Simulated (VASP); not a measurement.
# Cr (R-3m) in VASP: a series of runs

The runs below take Cr through single point, with r2SCAN.

Everything below comes from runs of VASP 6.6.1. Logs are shortened: lines on timing, memory, paths and dates and some standing lists are left out, and cuts for length are marked.

## 1. The cell of the first run

Symmetry: R-3m, No. 166, trigonal system. The conventional cell has a = 3.849 Å, b = 3.849 Å, c = 2.551 Å, α = 90.00°, β = 90.00°, γ = 120.00°. Within 3.1 Å of Cr (site symmetry -3m) lie 14 Cr at 2.38 to 2.80 Å.

## 2. Single point, r2SCAN

File POSCAR:

```
Cr
1.0
    3.8492788656      0.0000000012      0.0001267915
   -1.9246394317      3.3335732844     -0.0001267916
   -1.9246112521      1.1111748245      0.8503738890
Cr
1
Direct
    0.0000000000      0.0000000000      0.0000000000
```

File INCAR.step1:

```
SYSTEM = Cr
  PREC = Accurate
  ENCUT = 520
  ISMEAR = 0
  SIGMA = 0.1
  LREAL = .FALSE.
  LASPH = .TRUE.
  NELM = 60
  NBANDS = 12
  GGA = PE
  ALGO = Normal
  EDIFF = 1E-4
  LWAVE = .TRUE.
  LCHARG = .FALSE.
```

File INCAR.step2:

```
SYSTEM = Cr
  PREC = Accurate
  ENCUT = 520
  EDIFF = 1E-6
  ISMEAR = 0
  SIGMA = 0.1
  LREAL = .FALSE.
  LASPH = .TRUE.
  NELM = 60
  ALGO = Normal
  ISIF = 2
  LWAVE = .FALSE.
  LCHARG = .TRUE.
  METAGGA = R2SCAN
  LMIXTAU = .TRUE.
  LELF = .TRUE.
  LVHAR = .TRUE.
  NBANDS = 12
  ISTART = 1
```

File KPOINTS:

```
Automatic mesh
0
G
  9 9 39
  0 0 0
```

Potentials or basis: VASP PAW PBE potentials, release 64 (Cr_pv).

Launch:

```bash
$ cat potpaw_PBE.64/Cr_pv/POTCAR > POTCAR
$ cp INCAR.step1 INCAR
$ mpirun -np 1 vasp_std > vasp.out
$ cp INCAR.step2 INCAR
$ mpirun -np 1 vasp_std > vasp.out
```

OUTCAR:

```text
SYSTEM = Cr
   PREC = Accurate
   ENCUT = 520
   EDIFF = 1E-6
   ISMEAR = 0
   LREAL = .FALSE.
   LASPH = .TRUE.
   NELM = 60
   ISIF = 2
   METAGGA = R2SCAN
   ISTART = 1

 ion  position               nearest neighbor table
   1  0.000  0.000  0.000-

  LATTYP: Found a base centered monoclinic cell.
 ALAT       =     2.7986921038
 B/A-ratio  =     1.3753849030
 C/A-ratio  =     0.8502150766
 COS(beta)  =    -0.5244520585

  Lattice vectors:

 A1 = (   0.0000281796,  -2.2223984599,   0.8505006806)
 A2 = (   1.9246676135,   1.1111748257,   0.8505006805)
 A3 = (  -1.9246112521,   1.1111748245,   0.8503738890)

Analysis of symmetry for initial positions (statically):
=====================================================================
 Subroutine PRICEL returns:
 Original cell was already a primitive cell.

 Routine SETGRP: Setting up the symmetry group for a
 base centered monoclinic supercell.

 Subroutine GETGRP returns: Found  4 space group operations
 (whereof  4 operations were pure point group operations)
 out of a pool of  4 trial point group operations.

The static configuration has the point symmetry C_2h.

Analysis of symmetry for dynamics (positions and initial velocities):
=====================================================================
 Subroutine PRICEL returns:
 Original cell was already a primitive cell.

 Routine SETGRP: Setting up the symmetry group for a
 base centered monoclinic supercell.

 Subroutine GETGRP returns: Found  4 space group operations
 (whereof  4 operations were pure point group operations)
 out of a pool of  4 trial point group operations.

The dynamic configuration has the point symmetry C_2h.

 Subroutine INISYM returns: Found  4 space group operations
 (whereof  4 operations are pure point group operations),
 and found     1 'primitive' translations

----------------------------------------------------------------------------------------

                                     Primitive cell

  volume of cell :      10.9130

  direct lattice vectors                    reciprocal lattice vectors
     3.849278866  0.000000001  0.000126791     0.259776010  0.149996657  0.391939743
    -1.924639432  3.333573284 -0.000126792     0.000012910  0.299970952 -0.391939743
    -1.924611252  1.111174824  0.850373889    -0.000038731  0.000022361  1.175836445

  length of vectors
     3.849278868  3.849278868  2.379490221     0.493557833  0.493557833  1.175836446

  position of ions in fractional coordinates (direct lattice)
     0.000000000  0.000000000  0.000000000

  ion indices of the primitive-cell ions
   primitive index   ion index
                 1           1

----------------------------------------------------------------------------------------

 KPOINTS: Automatic mesh

Automatic generation of k-mesh.
 Grid dimensions read from file:
 generate k-points for:    9    9   39

 Generating k-lattice:

  Cartesian coordinates                     Fractional coordinates (reciprocal lattice)
     0.028864001  0.016666295  0.043548860     0.111111111 -0.000000000  0.000000000
     0.000001434  0.033330106 -0.043548860    -0.000000000  0.111111111 -0.000000000
    -0.000000993  0.000000573  0.030149652     0.000000000  0.000000000  0.025641026

  Length of vectors
     0.054839759  0.054839759  0.030149652

  Shift w.r.t. Gamma in fractional coordinates (k-lattice)
     0.000000000  0.000000000  0.000000000

 Subroutine IBZKPT returns following result:
 ===========================================

 Found    880 irreducible k-points:

 Following reciprocal coordinates:
            Coordinates               Weight
  0.000000  0.000000  0.000000      1.000000
  0.111111  0.000000  0.000000      4.000000
  0.222222 -0.000000  0.000000      4.000000
  0.333333 -0.000000 -0.000000      4.000000
  0.444444 -0.000000  0.000000      4.000000
  0.111111  0.111111 -0.000000      2.000000
[... 16 lines left out ...]
 -0.333333  0.333333  0.000000      2.000000
  0.444444  0.444444 -0.000000      2.000000
 [... further k-points ...]
   k-points           NKPTS =    880   k-points in BZ     NKDIM =    880   number of bands    NBANDS=     12
   number of dos      NEDOS =    301   number of ions     NIONS =      1
   total plane-waves  NPLWV =  16200
   dimension x,y,z NGX =    30 NGY =   30 NGZ =   18
   dimension x,y,z NGXF=    60 NGYF=   60 NGZF=   36
   ions per type =               1
   NGX,Y,Z   is equivalent  to a cutoff of  12.96, 12.96, 12.58 a.u.
   NGXF,Y,Z  is equivalent  to a cutoff of  25.91, 25.91, 25.15 a.u.
 SYSTEM =  Cr
   PREC   = accura    normal or accurate (medium, high low for compatibility)
   ISTART =      1    job   : 0-new  1-cont  2-samecut
   ICHARG =      0    charge: 1-file 2-atom 10-const
   ISPIN  =      1    spin polarized calculation?
   LNONCOLLINEAR =      F non collinear calculations
   LSORBIT =      F    spin-orbit coupling
   LASPH  =      T    aspherical Exc in radial PAW
   ENCUT  =  520.0 eV  38.22 Ry    6.18 a.u.   7.16  7.16  4.42*2*pi/ulx,y,z
   NELM   =     60;   NELMIN=  2; NELMDL=  0     # of ELM steps
   EDIFF  = 0.1E-05   stopping-criterion for ELM
   LREAL  =      F    real-space projection
   EDIFFG = 0.1E-04   stopping-criterion for IOM
   NSW    =      0    number of steps for IOM
   IBRION =     -1    ionic relax: 0-MD 1-quasi-New 2-CG
   NFREE  =      0    steps in history (QN), initial steepest desc. (CG)
   ISIF   =      2    stress and relaxation
   ISYM   =      2    0-nonsym 1-usesym 2-fastsym
   POTIM  = 0.5000    time-step for ionic-motion
   TEBEG  =    0.0;   TEEND  =   0.0 temperature during run
   PSTRESS=    0.0 pullay stress
   NELECT =      12.0000    total number of electrons
   NUPDOWN=      -1.0000    fix difference up-down
   EMIN   =  10.00;   EMAX   =-10.00  energy-range for DOS
   EFERMI =   0.00;   METHOD = LEGACY
   ISMEAR =     0;   SIGMA  =   0.10  broadening in eV -4-tet -1-fermi 0-gaus
   EFERMI_NEDOS =   21; number of points for ismear=-14 and -15
   IALGO  =     38    algorithm
   IMIX   =      4    mixing-type and parameters
     AMIX     =   0.40;   BMIX     =  1.00
     AMIX_MAG =   1.60;   BMIX_MAG =  1.00
  volume/ion in A,a.u.               =      10.91        73.64
  Fermi-wavevector in a.u.,A,eV,Ry     =   1.689745  3.193154 38.847860  2.855237
  Thomas-Fermi vector in A             =   2.771816
   LORBIT       =      0    0 simple, 1 ext, 2 COOP (PROOUT), +10 PAW based schemes
   METAGGA = R2SCAN    functional components
   LHFCALC =     F    Hartree Fock is set to
   AEXX    =    0.0000 exact exchange contribution
   IVDW    =     0    specifies the selected vdW correction
   LEPSILON=     F    determine dielectric tensor
   LRPA    =     F    only Hartree local field effects (RPA)
 non-spin polarized calculation
 Gauss-broadening in eV      SIGMA  =   0.10
  energy-cutoff  :      520.00
  volume of cell :       10.91
 maximum number of plane-waves:       305
 NGX is ok and might be reduce to    30
   NGX = 13   NGY = 13   NGZ =  9

 number of electron      11.9999999 magnetization

 Free energy of the ion-electron system (eV)
  ---------------------------------------------------
  ext. energy  EPLUGINS =         0.00000000
  ---------------------------------------------------
  free energy    TOTEN  =       -14.76034938 eV

  energy without entropy =      -14.75769891  energy(sigma->0) =      -14.75902415

 E-fermi :  11.7846     XC(G=0): -15.3573

 val. band max:       11.7798566933   @ k =  -0.4444   0.4444   0.4872
 cond. band min:      11.7855190695   @ k =   0.3333  -0.0000   0.2821
 fundamental gap:      0.0056623762
 Fermi energy:        11.7846069381

 k-point     1 :       0.0000    0.0000    0.0000
  band No.  band energies     occupation
      1     -32.5913      2.00000
      2     -32.4413      2.00000
      3     -32.4389      2.00000
      4       3.1426      2.00000
      5      10.2808      2.00000
      6      10.2810      2.00000
      7      11.4231      2.00000
      8      13.3273      0.00000
      9      13.3280      0.00000
     10      15.0775      0.00000
     11      34.5542      0.00000
     12      34.5571      0.00000

 k-point     2 :       0.1111    0.0000    0.0000
  band No.  band energies     occupation
      1     -32.6863      2.00000
      2     -32.5120      2.00000
      3     -32.4413      2.00000
      4       3.6983      2.00000
      5      10.1025      2.00000
      6      10.3200      2.00000
      7      11.6217      1.97879
      8      13.1819      0.00000
      9      13.3454      0.00000
     10      15.0763      0.00000
     11      33.3599      0.00000
     12      34.7123      0.00000

 k-point     3 :       0.2222   -0.0000    0.0000
  band No.  band energies     occupation
      1     -32.9991      2.00000
      2     -32.6120      2.00000
      3     -32.4459      2.00000
      4       5.1375      2.00000
      5       9.6571      2.00000
      6      10.1546      2.00000
      7      12.4333      0.00000
      8      13.0811      0.00000
      9      13.4380      0.00000
     10      15.0720      0.00000
     11      30.0989      0.00000
     12      33.8400      0.00000
[... 286 lines left out ...]
 k-point    23 :      -0.3333    0.3333    0.0000
  band No.  band energies     occupation
      1     -33.3365      2.00000
      2     -33.2405      2.00000
      3     -32.5735      2.00000
      4       8.4238      2.00000
      5       8.9674      2.00000
      6       9.7466      2.00000
      7      13.4433      0.00000
      8      13.6125      0.00000
      9      15.0009      0.00000
     10      20.5336      0.00000
     11      21.2716      0.00000
     12      24.3188      0.00000

 k-point    24 :       0.4444    0.4444   -0.0000
  band No.  band energies     occupation
      1     -33.6581      2.00000
      2     -32.9387      2.00000
      3     -32.5037      2.00000
      4       6.7926      2.00000
      5       9.0773      2.00000
      6      12.8237      0.00000
      7      13.2293      0.00000
      8      13.3916      0.00000
      9      14.8822      0.00000
     10      15.0369      0.00000
     11      23.9579      0.00000
     12      29.1572      0.00000

 [... further k-points ...]
[... 5 lines left out ...]
  --------------------------------------------------------------------------------------
  -------------------------------------------------------------------------------------
  Total        1.2705470      1.2608314      0.0542018     -0.0084140      0.0002872     -0.0004972
  in kB      186.5343649    185.1079761      7.9575932     -1.2352890      0.0421704     -0.0729993
  external PRESSURE =     126.5333114 kB  Pullay stress =       0.0000000 kB

 VOLUME and BASIS-vectors are now :
 -----------------------------------------------------------------------------
  energy-cutoff  :      520.00
  volume of cell :       10.91
      direct lattice vectors                 reciprocal lattice vectors
     3.849278866  0.000000001  0.000126791     0.259776010  0.149996657  0.391939743
    -1.924639432  3.333573284 -0.000126792     0.000012910  0.299970952 -0.391939743
    -1.924611252  1.111174824  0.850373889    -0.000038731  0.000022361  1.175836445

 POSITION                                       TOTAL-FORCE (eV/Angst)
 -----------------------------------------------------------------------------------
      0.00000      0.00000      0.00000         0.000000      0.000000     -0.000000
 -----------------------------------------------------------------------------------
    total drift:                                0.000000      0.000000     -0.000000

  FREE ENERGIE OF THE ION-ELECTRON SYSTEM (eV)
  ---------------------------------------------------
  free  energy   TOTEN  =       -14.7603493783 eV

  energy  without entropy=      -14.7576989119  energy(sigma->0) =      -14.75902415
```

Run time: 10 min. Hardware: 1 thread of Intel Xeon 6975P-C, shared host; peak memory 0.25 GiB.

Results:

```
Free energy            : -14.7603 eV
Pressure               : 12.7 GPa
Band gap on the k mesh : zero (band 6 reaches 13.80 eV, above the bottom of band 7 at 11.14 eV)
```

Caveat: the PAW data sets were made with another functional, which shifts forces and pressure a little; the run has no spin polarisation. Spin polarisation is off, so any magnetic state and its effect on volume and gap are missing.

## 3. Single point, r2SCAN

POSCAR is that of step 2.

File INCAR.step1:

```
  PREC = Accurate
  ENCUT = 520
  ISMEAR = -5
  SIGMA = 0.1
  LREAL = False
  LASPH = True
  NELM = 60
  NBANDS = 12
  GGA = PE
  ALGO = Normal
  EDIFF = 1E-4
  LWAVE = True
  LCHARG = False
```

File INCAR.step2:

```
  PREC = Accurate
  ENCUT = 520
  EDIFF = 1E-6
  ISMEAR = -5
  SIGMA = 0.1
  LREAL = False
  LASPH = True
  NELM = 60
  ALGO = Normal
  ISIF = 2
  LWAVE = False
  LCHARG = False
  METAGGA = R2SCAN
  LMIXTAU = True
  NBANDS = 12
  ISTART = 1
```

File KPOINTS:

```
regular mesh
0
Gamma
  9 9 39
```

Potentials or basis: VASP PAW PBE potentials, release 64 (Cr_pv).

Launch:

```bash
$ cat potpaw_PBE.64/Cr_pv/POTCAR > POTCAR
$ cp INCAR.step1 INCAR
$ mpirun -np 1 vasp_std > vasp.out
$ cp INCAR.step2 INCAR
$ mpirun -np 1 vasp_std > vasp.out
```

Wall time 12 min (1 thread of Intel Xeon 6975P-C, shared host); peak memory 0.27 GiB.

It converged, with:

```yaml
Free_energy: -14.7559 eV
Pressure: 13.3 GPa
Band_gap_on_the_k_mesh: zero (band 6 reaches 13.78 eV, above the bottom of band 7 at 11.12 eV)
```

Stress tensor (GPa, compression positive):
```
19.30 -0.01  0.05
-0.01 19.30 -0.03
 0.05 -0.03  1.40
```

Levels at points of the mesh, in eV from the Fermi level:
| k point | band 3 | band 4 | band 5 | band 6 | band 7 | band 8 | band 9 | band 10 |
| --- | --- | --- | --- | --- | --- | --- | --- | --- |
| (0.00, 0.00, 0.00) | -44.24 | -8.63 | -1.51 | -1.51 | -0.37 | 1.53 | 1.53 | 3.26 |

Caveat: the PAW data sets were made with another functional, which shifts forces and pressure a little; the run has no spin polarisation; tetrahedron occupations give inexact forces and stress in metals.
